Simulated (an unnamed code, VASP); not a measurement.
Two plane-wave programs on Al16SbN15

INCAR

```
SYSTEM = Al16SbN15
PREC = Accurate ; ENCUT = 520
EDIFF = 1E-6 ; ISMEAR = -1
SIGMA = 0.01 ; LREAL = Auto
LASPH = .TRUE. ; NELM = 120
ALGO = Normal ; ISIF = 2
LWAVE = .FALSE. ; LCHARG = .TRUE.
GGA = PE ; LELF = .TRUE.
LVHAR = .TRUE. ; NBANDS = 86
GGA_COMPAT = .FALSE.
```

The input KPOINTS:

```
regular mesh
0
G
  1 1 1
  0 0 0
```

File POSCAR:

```
Al16SbN15
1.0
    6.2595139128      0.0000000578      0.0000000000
   -3.1297570064      5.4208980350      0.0000000000
    0.0000000000      0.0000000000     10.0348065929
Al N Sb
16 15 1
Direct
    0.3352600344      0.1616938539      0.2512726126
    0.1658462934      0.3307527290      0.4988893832
    0.3279585124      0.1684060077      0.7570340406
    0.1654328775      0.3312005772      1.0092421492
    0.3351789404      0.6701299297      0.2515935721
    0.2060681349      0.8532785428      0.5203042030
    0.3277486347      0.6550790720      0.7562632451
    0.1790874651      0.8377854647      0.9907493820
    0.8265879164      0.1616684356      0.2514705607
    0.6436558919      0.2907833645      0.5202527825
    0.8413871703      0.1686995840      0.7563430632
    0.6586883020      0.3174790084      0.9907214011
    0.8324456642      0.6643879482      0.1787577304
    0.6437161487      0.8530802661      0.5208662265
    0.8320084710      0.6645047618      0.7497449197
    0.6580866247      0.8384618618      0.9909504016
    0.3323708289      0.1644946058      0.4428980285
    0.1667092114      0.3301452327      0.1975044856
    0.3264085140      0.1700121328      0.9405474028
    0.1668482896      0.3293303215      0.6892878077
    0.3311237784      0.6696326798      0.4447764943
    0.1828513908      0.8374683081      0.1747342237
    0.3255009661      0.6553619367      0.9396069881
    0.1749043109      0.8341634107      0.7060266070
    0.8270200245      0.1654020422      0.4446174426
    0.6593529195      0.3141666394      0.1746931449
    0.8411280454      0.1709296071      0.9396976381
    0.6622857423      0.3214355157      0.7060475490
    0.6587076429      0.8378890813      0.1754448289
    0.8302562359      0.6661422758      0.9467602887
    0.6627833309      0.8337082381      0.7056280892
    0.8305682498      0.6663550481      0.4142632621
```

Input for the unnamed code:

```yaml
crystal:
  checkpoint: "../q0.relax.run"
  host: checkpoint
basis:
  ecutwfc: 420
  xc_grid: 2
hamiltonian:
  xc: pbe
  pseudopotentials: { kind: paw, paw: { folder: soft_1 } }
kpoints:
  mp_grid: { grid: [1, 1, 1] }
scf:
  occupations: { method: fermi_dirac, width: 0.01 }
  max_iter: 80
output:
  forces: true
  eigenvalues: true
  charged_corrections:
    epsilon: [4.47, 4.47, 4.7]
    static_epsilon: [8.28, 8.28, 9.82]
    defect_position: [0.833333, 0.666667, 0.440382]
checkpoint:
  read: "../q0.relax.run"
  write: "../q0.s2.run"
  compress: false
  write_wavefunctions: false
  write_every: 100000
```

Alike in both runs: task single point; functional PBE; k mesh 1 × 1 × 1; occupations fermi-dirac, width 0.01 eV; no spin polarisation.

|  | VASP | unnamed code |
| --- | --- | --- |
| version | VASP 6.6.1 | unnamed code |
| potentials or method | VASP PAW PBE potentials, release 64 (Al, N, Sb) | plane-wave PAW DFT |
| plane-wave cutoff (eV) | 520 | 420 |
| valence electrons in the cell | 128 | 138 |

VASP gave:

| Property | Result |
| --- | --- |
| rms of the force components (eV/Å) | 0.378 |

**Question.** Which values does the unnamed code return?

**Answer.** rms of the force components (eV/Å): 0.376.

VASP's potentials hold 128 valence electrons a cell and the unnamed code's 138, so a difference there can come from the potentials and not from the codes.

The k mesh is coarse, so the values compare programs but aren't converged. Spin-orbit coupling is off throughout.

Run times:

|  | unnamed code | VASP |
| --- | --- | --- |
| wall time | 1 s | not given |
| run on | 8 threads | 1 core |
| processor | Arm Neoverse V1 | Intel Xeon 8481C |
| launch command | `dft run input.yaml --threads 8 --pin off --max-ram 18841MiB --backend cpu --events-out ev --progress --plain --runs-dir out` | `mpirun -np 1 vasp_gam > vasp.out` |

Each time is that of a single run on a shared host, so it is rough. A time includes anything else that the run computed. The unnamed code was a development build. These times show the scale of the cost.
